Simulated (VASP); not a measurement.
# LiHF2 (P1) in VASP: single point with PBEsol

Aim: the single point of LiHF2 with PBEsol.

All numbers are computed with VASP 6.6.1; they aren't measurements. Logs are shortened: lines on timing, memory, paths and dates and some standing lists are left out, and cuts for length are marked.

### Step 1. The cell of the first run

The typed cell holds 16 atoms: a = 5.545 Å, b = 5.545 Å, c = 5.545 Å, α = 64.13°, β = 64.13°, γ = 64.13°.

### Step 2. Single point, PBEsol

Input file INCAR:

```
PREC = Accurate ; ENCUT = 520
EDIFF = 1E-6 ; ISMEAR = -1
SIGMA = 0.0388 ; LREAL = Auto
LASPH = T ; NELM = 60
ALGO = Normal ; ISIF = 2
LWAVE = F ; LCHARG = T
GGA = PS ; LELF = T
LVHAR = T ; NBANDS = 50
```

Input file KPOINTS:

```
Automatic mesh
0
Gamma
  3 3 3
```

Input file POSCAR:

```
LiHF2
1.0
   -2.9437146457     -1.6995544431      4.3811961022
    2.9437146457     -1.6995544431      4.3811961022
    0.0000000000      3.3991088862      4.3811961022
Li H F
4 4 8
Direct
   -0.0085654129      0.0081128342      0.0014856299
    0.5020957874      0.4962480738     -0.0064841274
    0.4944781450      0.0129477758      0.4943130787
    0.0054663442      0.5135250999      0.5008725145
    0.4949280780      0.4783819769      0.5213664780
    0.0139041221     -0.0046316419      0.4859409157
    0.0194453147      0.4861291361     -0.0056737505
    0.5102492199      0.0037534553     -0.0123492571
    0.4094020986      0.4165654967      0.4126946042
    0.9133358845      0.9180306331      0.4205523123
    0.9144804598      0.4123499281      0.9125710840
    0.4161171059      0.9056648961      0.9191010288
    0.5866210784      0.5844768489      0.5817320809
    0.0908013718      0.0832520667      0.5828122490
    0.0878642374      0.5849378930      0.0866685534
    0.5832880543      0.0839519511      0.0823164909
```

Potentials or basis: VASP PAW PBE potentials, release 64 (Li_sv, H, F).

Run with:

```sh
$ cat potpaw_PBE.64/Li_sv/POTCAR potpaw_PBE.64/H/POTCAR potpaw_PBE.64/F/POTCAR > POTCAR
$ mpirun -np 1 vasp_std > vasp.out
```

OUTCAR:

```text
PREC = Accurate
   ENCUT = 520
   EDIFF = 1E-6
   ISMEAR = -1
   LREAL = Auto
   LASPH = T
   NELM = 60
   ISIF = 2
   GGA = PS

 ion  position               nearest neighbor table
   1  0.991  0.008  0.001-  11 1.96  16 1.99  14 2.03  10 2.03  15 2.04  12 2.05
   2  0.502  0.496  0.994-  12 1.99  13 1.99  16 2.00  15 2.00  11 2.00   9 2.03
   3  0.494  0.013  0.494-   9 1.95  14 1.96  16 2.00  10 2.03  12 2.05  13 2.07
   4  0.005  0.514  0.501-   9 1.94  10 1.95  11 1.98  15 2.02  13 2.05  14 2.09
   5  0.495  0.478  0.521-   9 1.13  13 1.14
   6  0.014  0.995  0.486-  10 1.07  14 1.15
   7  0.019  0.486  0.994-  15 1.14  11 1.15
   8  0.510  0.004  0.988-  16 1.09  12 1.15
   9  0.409  0.417  0.413-   5 1.13   4 1.94   3 1.95   2 2.03
  10  0.913  0.918  0.421-   6 1.07   4 1.95   3 2.03   1 2.03
  11  0.914  0.412  0.913-   7 1.15   1 1.96   4 1.98   2 2.00
  12  0.416  0.906  0.919-   8 1.15   2 1.99   1 2.05   3 2.05
  13  0.587  0.584  0.582-   5 1.14   2 1.99   4 2.05   3 2.07
  14  0.091  0.083  0.583-   6 1.15   3 1.96   1 2.03   4 2.09
  15  0.088  0.585  0.087-   7 1.14   2 2.00   4 2.02   1 2.04
  16  0.583  0.084  0.082-   8 1.09   1 1.99   2 2.00   3 2.00

  LATTYP: Found a trigonal (rhomboedric) cell.
 ALAT       =     5.5451619008
 COS(alpha) =     0.4363714918

  Lattice vectors:

 A1 = (  -2.9437146457,  -1.6995544431,   4.3811961022)
 A2 = (   2.9437146457,  -1.6995544431,   4.3811961022)
 A3 = (   0.0000000000,   3.3991088862,   4.3811961022)

Analysis of symmetry for initial positions (statically):
=====================================================================
 Subroutine PRICEL returns:
 Original cell was already a primitive cell.

 Routine SETGRP: Setting up the symmetry group for a
 trigonal (rhombohedral) supercell.

 Subroutine GETGRP returns: Found  1 space group operations
 (whereof  1 operations were pure point group operations)
 out of a pool of 12 trial point group operations.

The static configuration has the point symmetry C_1 .

Analysis of symmetry for dynamics (positions and initial velocities):
=====================================================================
 Subroutine PRICEL returns:
 Original cell was already a primitive cell.

 Routine SETGRP: Setting up the symmetry group for a
 trigonal (rhombohedral) supercell.

 Subroutine GETGRP returns: Found  1 space group operations
 (whereof  1 operations were pure point group operations)
 out of a pool of 12 trial point group operations.

The dynamic configuration has the point symmetry C_1 .

 Subroutine INISYM returns: Found  1 space group operations
 (whereof  1 operations are pure point group operations),
 and found     1 'primitive' translations

----------------------------------------------------------------------------------------

                                     Primitive cell

  volume of cell :     131.5148

  direct lattice vectors                    reciprocal lattice vectors
    -2.943714646 -1.699554443  4.381196102    -0.169853420 -0.098064918  0.076082724
     2.943714646 -1.699554443  4.381196102     0.169853420 -0.098064918  0.076082724
     0.000000000  3.399108886  4.381196102     0.000000000  0.196129835  0.076082724

  length of vectors
     5.545161901  5.545161901  5.545161901     0.210369896  0.210369896  0.210369896

  position of ions in fractional coordinates (direct lattice)
     0.991434587  0.008112834  0.001485630
     0.502095787  0.496248074  0.993515873
     0.494478145  0.012947776  0.494313079
     0.005466344  0.513525100  0.500872515
     0.494928078  0.478381977  0.521366478
     0.013904122  0.995368358  0.485940916
[... 8 lines left out ...]
     0.087864237  0.584937893  0.086668553
     0.583288054  0.083951951  0.082316491

  ion indices of the primitive-cell ions
   primitive index   ion index
                 1           1
                 2           2
                 3           3
                 4           4
                 5           5
                 6           6
[... 8 lines left out ...]
                15          15
                16          16

----------------------------------------------------------------------------------------

 KPOINTS: Automatic mesh

Automatic generation of k-mesh.
 Grid dimensions read from file:
 generate k-points for:    3    3    3

 Generating k-lattice:

  Cartesian coordinates                     Fractional coordinates (reciprocal lattice)
    -0.056617807 -0.032688306  0.025360908     0.333333333  0.000000000  0.000000000
     0.056617807 -0.032688306  0.025360908     0.000000000  0.333333333  0.000000000
     0.000000000  0.065376612  0.025360908     0.000000000  0.000000000  0.333333333

  Length of vectors
     0.070123299  0.070123299  0.070123299

  Shift w.r.t. Gamma in fractional coordinates (k-lattice)
     0.000000000  0.000000000  0.000000000

 Subroutine IBZKPT returns following result:
 ===========================================

 Found     14 irreducible k-points:

 Following reciprocal coordinates:
            Coordinates               Weight
  0.000000  0.000000  0.000000      1.000000
  0.333333 -0.000000  0.000000      2.000000
 -0.000000  0.333333  0.000000      2.000000
  0.000000  0.000000  0.333333      2.000000
  0.333333  0.333333  0.000000      2.000000
 -0.333333 -0.000000 -0.333333      2.000000
  0.000000  0.333333  0.333333      2.000000
 -0.333333  0.333333  0.000000      2.000000
  0.333333  0.000000 -0.333333      2.000000
  0.000000 -0.333333  0.333333      2.000000
  0.333333  0.333333  0.333333      2.000000
 -0.333333  0.333333  0.333333      2.000000
  0.333333 -0.333333  0.333333      2.000000
  0.333333  0.333333 -0.333333      2.000000
   k-points           NKPTS =     14   k-points in BZ     NKDIM =     14   number of bands    NBANDS=     50
   number of dos      NEDOS =    301   number of ions     NIONS =     16
   total plane-waves  NPLWV =  74088
   dimension x,y,z NGX =    42 NGY =   42 NGZ =   42
   dimension x,y,z NGXF=    84 NGYF=   84 NGZF=   84
   ions per type =               4   4   8
   NGX,Y,Z   is equivalent  to a cutoff of  12.59, 12.59, 12.59 a.u.
   NGXF,Y,Z  is equivalent  to a cutoff of  25.18, 25.18, 25.18 a.u.
 SYSTEM =  unknown system
   PREC   = accura    normal or accurate (medium, high low for compatibility)
   ISTART =      0    job   : 0-new  1-cont  2-samecut
   ICHARG =      2    charge: 1-file 2-atom 10-const
   ISPIN  =      1    spin polarized calculation?
   LNONCOLLINEAR =      F non collinear calculations
   LSORBIT =      F    spin-orbit coupling
   LASPH  =      T    aspherical Exc in radial PAW
   ENCUT  =  520.0 eV  38.22 Ry    6.18 a.u.  10.31 10.31 10.31*2*pi/ulx,y,z
   NELM   =     60;   NELMIN=  2; NELMDL= -5     # of ELM steps
   EDIFF  = 0.1E-05   stopping-criterion for ELM
   LREAL  =      T    real-space projection
   EDIFFG = 0.1E-04   stopping-criterion for IOM
   NSW    =      0    number of steps for IOM
[... 5 lines left out ...]
   TEBEG  =    0.0;   TEEND  =   0.0 temperature during run
   PSTRESS=    0.0 pullay stress
   NELECT =      72.0000    total number of electrons
   NUPDOWN=      -1.0000    fix difference up-down
   EMIN   =  10.00;   EMAX   =-10.00  energy-range for DOS
   EFERMI =   0.00;   METHOD = LEGACY
   ISMEAR =    -1;   SIGMA  =   0.04  broadening in eV -4-tet -1-fermi 0-gaus
   EFERMI_NEDOS =   21; number of points for ismear=-14 and -15
   IALGO  =     38    algorithm
   IMIX   =      4    mixing-type and parameters
     AMIX     =   0.40;   BMIX     =  1.00
     AMIX_MAG =   1.60;   BMIX_MAG =  1.00
  volume/ion in A,a.u.               =       8.22        55.47
  Fermi-wavevector in a.u.,A,eV,Ry     =   1.339247  2.530810 24.403180  1.793583
  Thomas-Fermi vector in A             =   2.467654
   LORBIT       =      0    0 simple, 1 ext, 2 COOP (PROOUT), +10 PAW based schemes
   GGA     = PS    functional components
   LHFCALC =     F    Hartree Fock is set to
   AEXX    =    0.0000 exact exchange contribution
   IVDW    =     0    specifies the selected vdW correction
   LEPSILON=     F    determine dielectric tensor
   LRPA    =     F    only Hartree local field effects (RPA)
 non-spin polarized calculation
  energy-cutoff  :      520.00
  volume of cell :      131.51
 maximum number of plane-waves:      3550
 NGX is ok and might be reduce to    42
   NGX = 21   NGY = 21   NGZ = 21

 number of electron      71.9999977 magnetization

 Free energy of the ion-electron system (eV)
  ---------------------------------------------------
  ext. energy  EPLUGINS =         0.00000000
  ---------------------------------------------------
  free energy    TOTEN  =       -74.15734794 eV

  energy without entropy =      -74.15734794  energy(sigma->0) =      -74.15734794

 E-fermi :  -1.6449     XC(G=0):  -9.3999

 val. band max:       -2.6596429267   @ k =   0.3333   0.3333   0.3333
 cond. band min:       5.5041294441   @ k =   0.0000   0.0000   0.0000
 fundamental gap:      8.1637723708
 Fermi energy:        -1.6449240776

 k-point     1 :       0.0000    0.0000    0.0000
  band No.  band energies     occupation
      1     -42.6588      2.00000
      2     -42.6208      2.00000
      3     -42.5845      2.00000
      4     -42.5649      2.00000
      5     -23.8728      2.00000
      6     -23.5362      2.00000
[... 40 lines left out ...]
     47      11.9425      0.00000
     48      13.4903      0.00000

 k-point     2 :       0.3333   -0.0000    0.0000
  band No.  band energies     occupation
      1     -42.6565      2.00000
      2     -42.6215      2.00000
      3     -42.5843      2.00000
      4     -42.5669      2.00000
      5     -23.7907      2.00000
      6     -23.6054      2.00000
[... 40 lines left out ...]
     47      13.2380      0.00000
     48      13.2892      0.00000

 k-point     3 :      -0.0000    0.3333    0.0000
  band No.  band energies     occupation
      1     -42.6570      2.00000
      2     -42.6196      2.00000
      3     -42.5872      2.00000
      4     -42.5654      2.00000
      5     -23.7992      2.00000
      6     -23.5494      2.00000
[... 550 lines left out ...]
     47      13.2706      0.00000
     48      13.6741      0.00000

 k-point    14 :       0.3333    0.3333   -0.3333
  band No.  band energies     occupation
      1     -42.6563      2.00000
      2     -42.6219      2.00000
      3     -42.5837      2.00000
      4     -42.5671      2.00000
      5     -23.7083      2.00000
      6     -23.6289      2.00000
[... 40 lines left out ...]
     47      13.2323      0.00000
     48      13.5893      0.00000
 [bands above 48 left out]

------------------------ aborting loop because EDIFF is reached ----------------------------------------

  FORCE on cell =-STRESS in cart. coord.  units (eV):
  Direction    XX          YY          ZZ          XY          YZ          ZX
  --------------------------------------------------------------------------------------
  -------------------------------------------------------------------------------------
  Total        0.6607234      0.5006889      4.8707600     -0.0376542     -0.1949310     -0.1255111
  in kB        8.0492522      6.0996348     59.3379564     -0.4587213     -2.3747434     -1.5290366
  external PRESSURE =      24.4956144 kB  Pullay stress =       0.0000000 kB

 VOLUME and BASIS-vectors are now :
 -----------------------------------------------------------------------------
  energy-cutoff  :      520.00
  volume of cell :      131.51
      direct lattice vectors                 reciprocal lattice vectors
    -2.943714646 -1.699554443  4.381196102    -0.169853420 -0.098064918  0.076082724
     2.943714646 -1.699554443  4.381196102     0.169853420 -0.098064918  0.076082724
     0.000000000  3.399108886  4.381196102     0.000000000  0.196129835  0.076082724

 POSITION                                       TOTAL-FORCE (eV/Angst)
 -----------------------------------------------------------------------------------
     -2.89462     -1.69374      4.38572        -0.268530     -0.138091     -0.099916
     -0.01721      1.68033      8.72673         0.167798     -0.058462      0.136865
     -1.41749      0.81783      4.38882        -0.103737      0.255696     -0.127117
      1.49558      0.82047      4.46822        -0.049301      0.094223     -0.330027
     -0.04871      0.11799      6.54847         0.222868     -0.676024      0.255189
      2.88915     -0.06355      6.55082         0.183920      0.209679      0.806895
[... 8 lines left out ...]
      1.46324     -0.84887      3.32739        -0.185892     -0.092692      0.017277
     -1.46990     -0.85421      3.28395         0.032706     -0.181738      1.238885
 -----------------------------------------------------------------------------------
    total drift:                               -0.000001      0.002650      0.011534

  FREE ENERGIE OF THE ION-ELECTRON SYSTEM (eV)
  ---------------------------------------------------
  free  energy   TOTEN  =       -74.1573479400 eV

  energy  without entropy=      -74.1573479400  energy(sigma->0) =      -74.15734794
```

Wall time 2.8 min (1 thread of Intel Xeon Platinum 8259CL at 2.50GHz (Skylake/Cascade Lake), shared host); peak memory 0.27 GiB.

What came out:

- Free energy: -74.1573 eV
- Largest force: 1.616 eV/Å
- Band gap on the k mesh: 8.16 eV

Forces on the atoms (eV/Å):
```
Li  -0.269 -0.138 -0.100
Li   0.168 -0.058  0.137
Li  -0.104  0.256 -0.127
Li  -0.049  0.094 -0.330
H    0.223 -0.676  0.255
H    0.184  0.210  0.807
H    0.499  0.203  0.163
H   -0.077  0.366 -0.587
F   -0.193  0.277 -0.376
F    0.026 -0.141 -1.610
F   -0.235 -0.060 -0.100
F    0.137 -0.264 -0.570
F   -0.132  0.299  0.364
F   -0.024 -0.092  0.818
F   -0.186 -0.093  0.017
F    0.033 -0.182  1.239
```

Caveat: the k points lie up to 0.44 Å⁻¹ apart; the cutoff is under 1.25 times the usual one of these potentials, so pressure, stress and relaxed cells hold a basis-set (Pulay) error; the atoms stand as in a frame of molecular dynamics; the PAW data sets were made with another functional, which shifts forces and pressure a little; an odd mesh through Γ misses points on the zone boundary, where band edges can lie.
